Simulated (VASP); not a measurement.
# In2TeH2 (Cmmm) in VASP: notebook

In2TeH2 is run at these levels: PBE; tasks: single point, relaxation of cell and atoms.

Program: VASP 6.6.1. These are calculated values, not measurements. Logs are shortened: lines on timing, memory, paths and dates and some standing lists are left out, and cuts for length are marked.

### Step 1. The cell of the first run

Symmetry: Cmmm, No. 65, orthorhombic system. The conventional cell has a = 3.313 Å, b = 17.039 Å, c = 3.314 Å, α = 90.00°, β = 90.00°, γ = 90.00°. Within 3.4 Å of In (site symmetry m2m) lie 6 H at 2.41 to 3.07 Å and 4 In at 3.31 Å. Within 4.3 Å of Te (site symmetry mmm) lie 2 H at 3.25 Å and 4 Te at 3.31 Å and 8 In at 3.57 Å. Within 3.4 Å of H (site symmetry m2m) lie 6 In at 2.41 to 3.07 Å and 6 H at 2.61 to 3.31 Å and 1 Te at 3.25 Å.

The cell was generated, and may not be a known phase.

### Step 2. Single point, PBE

INCAR

```
ALGO = Normal ; EDIFF = 1E-7
ENCUT = 520 ; GGA = PE
ISIF = 2 ; ISMEAR = 0
LASPH = True ; LCHARG = False
LREAL = False ; LWAVE = False
NBANDS = 25 ; NELM = 100
PREC = Accurate ; SIGMA = 0.1
```

KPOINTS

```
k-points
0
Gamma
  4 4 6
```

POSCAR

```
In2TeH2
1.0
    1.6564931531     -8.5196488399      0.0000000000
    1.6564931531      8.5196488399      0.0000000000
    0.0000000000      0.0000000000      3.3137413345
In Te H
2 1 2
Direct
    0.3422436539      0.6577563461      0.5000000000
    0.6577563461      0.3422436539      0.5000000000
    0.0000000000      0.0000000000      0.0000000000
    0.1907436807      0.8092563193      0.0000000000
    0.8092563193      0.1907436807      0.0000000000
```

Potentials or basis: VASP PAW PBE potentials, release 64 (In_d, Te, H).

The run is started by

```sh
> cat potpaw_PBE.64/In_d/POTCAR potpaw_PBE.64/Te/POTCAR potpaw_PBE.64/H/POTCAR > POTCAR
> mpirun -np 1 vasp_std > vasp.out
```

OUTCAR:

```text
EDIFF = 1E-7
   ENCUT = 520
   GGA = PE
   ISIF = 2
   ISMEAR = 0
   LASPH = True
   LREAL = False
   NELM = 100
   PREC = Accurate

 ion  position               nearest neighbor table
   1  0.342  0.658  0.500-   5 2.41   5 2.41   5 2.41   5 2.41   2 3.55   2 3.55   3 3.57   3 3.57
                             3 3.57   3 3.57
   2  0.658  0.342  0.500-   4 2.41   4 2.41   4 2.41   4 2.41   1 3.55   1 3.55   3 3.57   3 3.57
                             3 3.57   3 3.57
   3  0.000  0.000  0.000-   2 3.57   2 3.57   1 3.57   1 3.57   2 3.57   2 3.57   1 3.57   1 3.57

   4  0.191  0.809  0.000-   2 2.41   2 2.41   2 2.41   2 2.41
   5  0.809  0.191  0.000-   1 2.41   1 2.41   1 2.41   1 2.41

  LATTYP: Found a base centered orthorhombic cell.
 ALAT       =     3.3129863062
 B/A-ratio  =     5.1431838544
 C/A-ratio  =     1.0002278996

  Lattice vectors:

 A1 = (   1.6564931531,  -8.5196488399,   0.0000000000)
 A2 = (   1.6564931531,   8.5196488399,   0.0000000000)
 A3 = (   0.0000000000,   0.0000000000,   3.3137413345)

Analysis of symmetry for initial positions (statically):
=====================================================================
 Subroutine PRICEL returns:
 Original cell was already a primitive cell.

 Routine SETGRP: Setting up the symmetry group for a
 base centered orthorhombic supercell.

 Subroutine GETGRP returns: Found  8 space group operations
 (whereof  8 operations were pure point group operations)
 out of a pool of  8 trial point group operations.

The static configuration has the point symmetry D_2h.

Analysis of symmetry for dynamics (positions and initial velocities):
=====================================================================
 Subroutine PRICEL returns:
 Original cell was already a primitive cell.

 Routine SETGRP: Setting up the symmetry group for a
 base centered orthorhombic supercell.

 Subroutine GETGRP returns: Found  8 space group operations
 (whereof  8 operations were pure point group operations)
 out of a pool of  8 trial point group operations.

The dynamic configuration has the point symmetry D_2h.

 Subroutine INISYM returns: Found  8 space group operations
 (whereof  8 operations are pure point group operations),
 and found     1 'primitive' translations

----------------------------------------------------------------------------------------

                                     Primitive cell

  volume of cell :      93.5319

  direct lattice vectors                    reciprocal lattice vectors
     1.656493153 -8.519648840  0.000000000     0.301842479 -0.058687865  0.000000000
     1.656493153  8.519648840  0.000000000     0.301842479  0.058687865  0.000000000
     0.000000000  0.000000000  3.313741334     0.000000000  0.000000000  0.301773705

  length of vectors
     8.679192700  8.679192700  3.313741334     0.307494956  0.307494956  0.301773705

  position of ions in fractional coordinates (direct lattice)
     0.342243654  0.657756346  0.500000000
     0.657756346  0.342243654  0.500000000
     0.000000000  0.000000000  0.000000000
     0.190743681  0.809256319  0.000000000
     0.809256319  0.190743681  0.000000000

  ion indices of the primitive-cell ions
   primitive index   ion index
                 1           1
                 2           2
                 3           3
                 4           4
                 5           5

----------------------------------------------------------------------------------------

 KPOINTS: k-points

Automatic generation of k-mesh.
 Grid dimensions read from file:
 generate k-points for:    4    4    6

 Generating k-lattice:

  Cartesian coordinates                     Fractional coordinates (reciprocal lattice)
     0.075460620 -0.014671966  0.000000000     0.250000000  0.000000000  0.000000000
     0.075460620  0.014671966  0.000000000     0.000000000  0.250000000  0.000000000
     0.000000000  0.000000000  0.050295618     0.000000000  0.000000000  0.166666667

  Length of vectors
     0.076873739  0.076873739  0.050295618

  Shift w.r.t. Gamma in fractional coordinates (k-lattice)
     0.000000000  0.000000000  0.000000000

 Subroutine IBZKPT returns following result:
 ===========================================

 Found     28 irreducible k-points:

 Following reciprocal coordinates:
            Coordinates               Weight
  0.000000  0.000000  0.000000      1.000000
  0.250000 -0.000000  0.000000      4.000000
  0.500000 -0.000000  0.000000      2.000000
  0.250000  0.250000  0.000000      2.000000
  0.500000  0.250000  0.000000      4.000000
 -0.250000  0.250000  0.000000      2.000000
[... 16 lines left out ...]
  0.250000 -0.000000  0.500000      4.000000
  0.500000 -0.000000  0.500000      2.000000
 [... further k-points ...]
   k-points           NKPTS =     28   k-points in BZ     NKDIM =     28   number of bands    NBANDS=     25
   number of dos      NEDOS =    301   number of ions     NIONS =      5
   total plane-waves  NPLWV = 137200
   dimension x,y,z NGX =    70 NGY =   70 NGZ =   28
   dimension x,y,z NGXF=   140 NGYF=  140 NGZF=   56
   ions per type =               2   1   2
   NGX,Y,Z   is equivalent  to a cutoff of  13.41, 13.41, 14.05 a.u.
   NGXF,Y,Z  is equivalent  to a cutoff of  26.82, 26.82, 28.09 a.u.
 SYSTEM =  unknown system
   PREC   = accura    normal or accurate (medium, high low for compatibility)
   ISTART =      0    job   : 0-new  1-cont  2-samecut
   ICHARG =      2    charge: 1-file 2-atom 10-const
   ISPIN  =      1    spin polarized calculation?
   LNONCOLLINEAR =      F non collinear calculations
   LSORBIT =      F    spin-orbit coupling
   LASPH  =      T    aspherical Exc in radial PAW
   ENCUT  =  520.0 eV  38.22 Ry    6.18 a.u.  16.14 16.14  6.16*2*pi/ulx,y,z
   NELM   =    100;   NELMIN=  2; NELMDL= -5     # of ELM steps
   EDIFF  = 0.1E-06   stopping-criterion for ELM
   LREAL  =      F    real-space projection
   EDIFFG = 0.1E-05   stopping-criterion for IOM
   NSW    =      0    number of steps for IOM
   IBRION =     -1    ionic relax: 0-MD 1-quasi-New 2-CG
   NFREE  =      0    steps in history (QN), initial steepest desc. (CG)
   ISIF   =      2    stress and relaxation
   ISYM   =      2    0-nonsym 1-usesym 2-fastsym
   POTIM  = 0.5000    time-step for ionic-motion
   TEBEG  =    0.0;   TEEND  =   0.0 temperature during run
   PSTRESS=    0.0 pullay stress
   NELECT =      34.0000    total number of electrons
   NUPDOWN=      -1.0000    fix difference up-down
   EMIN   =  10.00;   EMAX   =-10.00  energy-range for DOS
   EFERMI =   0.00;   METHOD = LEGACY
   ISMEAR =     0;   SIGMA  =   0.10  broadening in eV -4-tet -1-fermi 0-gaus
   EFERMI_NEDOS =   21; number of points for ismear=-14 and -15
   IALGO  =     38    algorithm
   IMIX   =      4    mixing-type and parameters
     AMIX     =   0.40;   BMIX     =  1.00
     AMIX_MAG =   1.60;   BMIX_MAG =  1.00
  volume/ion in A,a.u.               =      18.71       126.24
  Fermi-wavevector in a.u.,A,eV,Ry     =   1.168372  2.207903 18.573221  1.365093
  Thomas-Fermi vector in A             =   2.304860
   LORBIT       =      0    0 simple, 1 ext, 2 COOP (PROOUT), +10 PAW based schemes
   GGA     = PE    functional components
   LHFCALC =     F    Hartree Fock is set to
   AEXX    =    0.0000 exact exchange contribution
   IVDW    =     0    specifies the selected vdW correction
   LEPSILON=     F    determine dielectric tensor
   LRPA    =     F    only Hartree local field effects (RPA)
 non-spin polarized calculation
 Gauss-broadening in eV      SIGMA  =   0.10
  energy-cutoff  :      520.00
  volume of cell :       93.53
 maximum number of plane-waves:      2536
 NGX is ok and might be reduce to    70

 number of electron      34.0000003 magnetization

 Free energy of the ion-electron system (eV)
  ---------------------------------------------------
  ext. energy  EPLUGINS =         0.00000000
  ---------------------------------------------------
  free energy    TOTEN  =       -13.25114790 eV

  energy without entropy =      -13.24492393  energy(sigma->0) =      -13.24803591

 E-fermi :   6.1301     XC(G=0):  -9.8785

 val. band max:        6.1046985513   @ k =   0.5000  -0.0000   0.5000
 cond. band min:       6.3172798761   @ k =   0.2500   0.2500   0.5000
 fundamental gap:      0.2125813247
 Fermi energy:         6.1300573026

 k-point     1 :       0.0000    0.0000    0.0000
  band No.  band energies     occupation
      1      -8.3826      2.00000
      2      -8.3805      2.00000
      3      -8.2918      2.00000
      4      -8.2660      2.00000
      5      -8.1210      2.00000
      6      -8.0962      2.00000
[... 17 lines left out ...]
     24      12.9634      0.00000
     25      13.2043      0.00000

 k-point     2 :       0.2500   -0.0000    0.0000
  band No.  band energies     occupation
      1      -8.3329      2.00000
      2      -8.3009      2.00000
      3      -8.2200      2.00000
      4      -8.1780      2.00000
      5      -8.1368      2.00000
      6      -8.1236      2.00000
[... 17 lines left out ...]
     24      13.4259      0.00000
     25      14.0528      0.00000

 k-point     3 :       0.5000   -0.0000    0.0000
  band No.  band energies     occupation
      1      -8.3101      2.00000
      2      -8.3080      2.00000
      3      -8.2281      2.00000
      4      -8.2187      2.00000
      5      -8.1096      2.00000
      6      -8.1093      2.00000
[... 552 lines left out ...]
 k-point    23 :       0.2500   -0.0000    0.5000
  band No.  band energies     occupation
      1      -8.2500      2.00000
      2      -8.2216      2.00000
      3      -8.1982      2.00000
      4      -8.1903      2.00000
      5      -8.1730      2.00000
      6      -8.1702      2.00000
[... 17 lines left out ...]
     24      11.4717      0.00000
     25      12.7520      0.00000

 k-point    24 :       0.5000   -0.0000    0.5000
  band No.  band energies     occupation
      1      -8.3277      2.00000
      2      -8.3249      2.00000
      3      -8.2231      2.00000
      4      -8.2209      2.00000
      5      -8.1838      2.00000
      6      -8.1812      2.00000
[... 17 lines left out ...]
     24      10.6312      0.00000
     25      12.5815      0.00000

 [... further k-points ...]

------------------------ aborting loop because EDIFF is reached ----------------------------------------

  FORCE on cell =-STRESS in cart. coord.  units (eV):
  Direction    XX          YY          ZZ          XY          YZ          ZX
  --------------------------------------------------------------------------------------
  -------------------------------------------------------------------------------------
  Total       -0.0264129      0.0380147     -0.0179349      0.0000000      0.0000000      0.0000000
  in kB       -0.4524463      0.6511825     -0.3072203      0.0000000      0.0000000      0.0000000
  external PRESSURE =      -0.0361614 kB  Pullay stress =       0.0000000 kB

 VOLUME and BASIS-vectors are now :
 -----------------------------------------------------------------------------
  energy-cutoff  :      520.00
  volume of cell :       93.53
      direct lattice vectors                 reciprocal lattice vectors
     1.656493153 -8.519648840  0.000000000     0.301842479 -0.058687865  0.000000000
     1.656493153  8.519648840  0.000000000     0.301842479  0.058687865  0.000000000
     0.000000000  0.000000000  3.313741334     0.000000000  0.000000000  0.301773705

 POSITION                                       TOTAL-FORCE (eV/Angst)
 -----------------------------------------------------------------------------------
      1.65649      2.68806      1.65687         0.000000     -0.001130      0.000000
      1.65649     -2.68806      1.65687         0.000000      0.001130     -0.000000
      0.00000      0.00000      0.00000         0.000000      0.000000     -0.000000
      1.65649      5.26951      0.00000         0.000000      0.003316     -0.000000
      1.65649     -5.26951      0.00000         0.000000     -0.003316     -0.000000
 -----------------------------------------------------------------------------------
    total drift:                               -0.000000     -0.000000      0.000000

  FREE ENERGIE OF THE ION-ELECTRON SYSTEM (eV)
  ---------------------------------------------------
  free  energy   TOTEN  =       -13.2511478998 eV

  energy  without entropy=      -13.2449239284  energy(sigma->0) =      -13.24803591
```

It took 2 min on 1 thread of Intel Xeon 6975P-C (Granite Rapids), shared host; peak memory 0.38 GiB.

Results:

```yaml
Free_energy: -13.2511 eV
Pressure: 0.0 GPa
Largest_force: 0.003 eV/Å
Band_gap_on_the_k_mesh: zero (bands 17 and 18 overlap by 2.42 eV)
```

Forces on the atoms (eV/Å):
```
In   0.000 -0.001  0.000
In   0.000  0.001  0.000
Te   0.000  0.000  0.000
H    0.000  0.003  0.000
H    0.000 -0.003  0.000
```

Caveat: the k points lie up to 0.48 Å⁻¹ apart, too coarse for converged energies and pressures of a metal; spin-orbit coupling is left out, which moves the levels of the heavy elements.

### Step 3. Single point, PBE

This run uses another cell than the first one, of 20.64 Å³/atom.

INCAR

```
SYSTEM = In2TeH2
  ALGO = Normal
  EDIFF = 1E-6
  ENCUT = 520
  GGA = PE
  ISIF = 2
  ISMEAR = 0
  LASPH = .True.
  LCHARG = .True.
  LELF = .True.
  LREAL = .False.
  LVHAR = .True.
  LWAVE = .False.
  NBANDS = 25
  NELM = 100
  PREC = Accurate
  SIGMA = 0.1
```

KPOINTS

```
k-points
0
Gamma
  4 4 6
  0 0 0
```

POSCAR

```
In2TeH2
1.0
    1.9707105000     -7.1999969200      0.0000000000
    1.9707105000      7.1999969200      0.0000000000
    0.0000000000      0.0000000000      3.6369934600
In Te H
2 1 2
Direct
    0.3601074800      0.6398925200      0.5000000000
    0.6398925200      0.3601074800      0.5000000000
    0.0000000000      0.0000000000      0.0000000000
    0.1984375900      0.8015624100      0.0000000000
    0.8015624100      0.1984375900      0.0000000000
```

Potentials or basis: VASP PAW PBE potentials, release 64 (In_d, Te, H).

The run is started by

```sh
> cat potpaw_PBE.64/In_d/POTCAR potpaw_PBE.64/Te/POTCAR potpaw_PBE.64/H/POTCAR > POTCAR
> mpirun -np 1 vasp_std > vasp.out
```

Run time: 77 s. Hardware: 1 thread of Intel Xeon 6975P-C (Granite Rapids), shared host; peak memory 0.31 GiB.

The run converged. Its results:

* Free energy: -12.2708 eV
* Pressure: -2.2 GPa
* Largest force: 0.569 eV/Å
* Band gap on the k mesh: zero (bands 17 and 18 overlap by 1.21 eV)

Forces on the atoms (eV/Å):
```
In   0.000  0.569  0.000
In   0.000 -0.569  0.000
Te   0.000  0.000  0.000
H    0.000 -0.122  0.000
H    0.000  0.122  0.000
```

Stress tensor (GPa, compression positive):
```
-1.14  0.00  0.00
 0.00 -1.57  0.00
 0.00  0.00 -3.75
```

Levels at points of the mesh, in eV from the Fermi level:
```csv
k point,band 15,band 16,band 17,band 18,band 19,band 20
"(0.00, 0.00, 0.00)",-0.63,-0.04,0.45,0.66,3.05,3.47
"(0.50, 0.00, 0.00)",-2.50,-1.94,0.65,0.73,3.12,4.16
"(0.50, 0.50, 0.00)",-1.18,0.00,0.08,1.27,3.27,4.20
"(0.00, 0.00, 0.50)",-3.06,-2.52,0.03,1.20,3.43,3.64
"(0.50, 0.00, 0.50)",-2.82,-2.34,-2.08,-0.07,-0.06,0.60
"(0.50, 0.50, 0.50)",-1.15,-0.76,-0.16,0.03,1.76,2.51
```

Caveat: the k points lie up to 0.41 Å⁻¹ apart, too coarse for converged energies and pressures of a metal; spin-orbit coupling is left out, which moves the levels of the heavy elements.

### Step 4. Single point, PBE

This run uses another cell than the first one, of 19.23 Å³/atom.

INCAR

```
SYSTEM = In2TeH2
  PREC = Accurate
  ENCUT = 520
  EDIFF = 1E-7
  ISMEAR = 0
  SIGMA = 0.1
  LREAL = .False.
  LASPH = .True.
  NELM = 60
  ALGO = Normal
  ISIF = 2
  LWAVE = .False.
  LCHARG = .False.
  GGA = PE
  NBANDS = 25
```

KPOINTS

```
regular mesh
0
Gamma
  6 6 6
  0 0 0
```

POSCAR

```
In2TeH2
1.0
    1.6546348146     -8.8566520222      0.0000000000
    1.6546348146      8.8566520222      0.0000000000
    0.0000000000      0.0000000000      3.2813724106
In Te H
2 1 2
Direct
    0.3461100989      0.6538899011      0.5000000000
    0.6538899011      0.3461100989      0.5000000000
    0.0000000000      0.0000000000      0.0000000000
    0.1842560271      0.8157439729      0.0000000000
    0.8157439729      0.1842560271      0.0000000000
```

The run is started by

```sh
> cat potpaw_PBE.64/In_d/POTCAR potpaw_PBE.64/Te/POTCAR potpaw_PBE.64/H/POTCAR > POTCAR
> mpirun -np 1 vasp_std > vasp.out
```

It took 2.4 min on 1 thread of Intel Xeon 6975P-C (Granite Rapids), shared host; peak memory 0.41 GiB.

Results (log left out):

* Free energy: -13.2229 eV
* Pressure: 0.1 GPa
* Largest force: 0.031 eV/Å
* Band gap on the k mesh: zero (bands 17 and 18 overlap by 2.25 eV)

Forces in eV/Å, atoms in the order of the input:
```
In   0.000  0.031  0.000
In   0.000 -0.031  0.000
Te   0.000  0.000  0.000
H    0.000 -0.003  0.000
H    0.000  0.003  0.000
```

Stress tensor (GPa, compression positive):
```
0.01 0.00 0.00
0.00 0.16 0.00
0.00 0.00 0.05
```

Levels at points of the mesh, in eV from the Fermi level:
```tsv
k point	band 13	band 14	band 15	band 16	band 17	band 18	band 19	band 20	band 21	band 22
(0.00, 0.00, 0.00)	-7.92	-2.96	-0.92	1.30	1.47	2.90	3.62	5.62	6.24	6.32
(0.50, 0.00, 0.00)	-5.33	-5.17	-3.99	-3.14	-1.35	1.32	2.74	3.32	4.73	6.26
(0.50, 0.50, 0.00)	-7.06	-4.26	1.08	1.29	1.48	2.26	3.69	4.98	5.86	6.09
(0.00, 0.00, 0.50)	-5.26	-4.78	-3.90	-3.82	-1.06	2.29	2.64	3.06	3.91	5.89
(0.50, 0.00, 0.50)	-3.68	-2.44	-2.18	-1.59	-1.35	-0.26	-0.14	0.01	0.56	0.78
(0.50, 0.50, 0.50)	-5.64	-4.87	-4.11	-2.49	-1.60	0.34	2.64	4.73	5.57	5.82
```

Caveat: spin-orbit coupling is left out, which moves the levels of the heavy elements.

(Part 1 of 2 ends here.)

The gap in the log of VASP goes by the Fermi energy; the results here count the filled bands.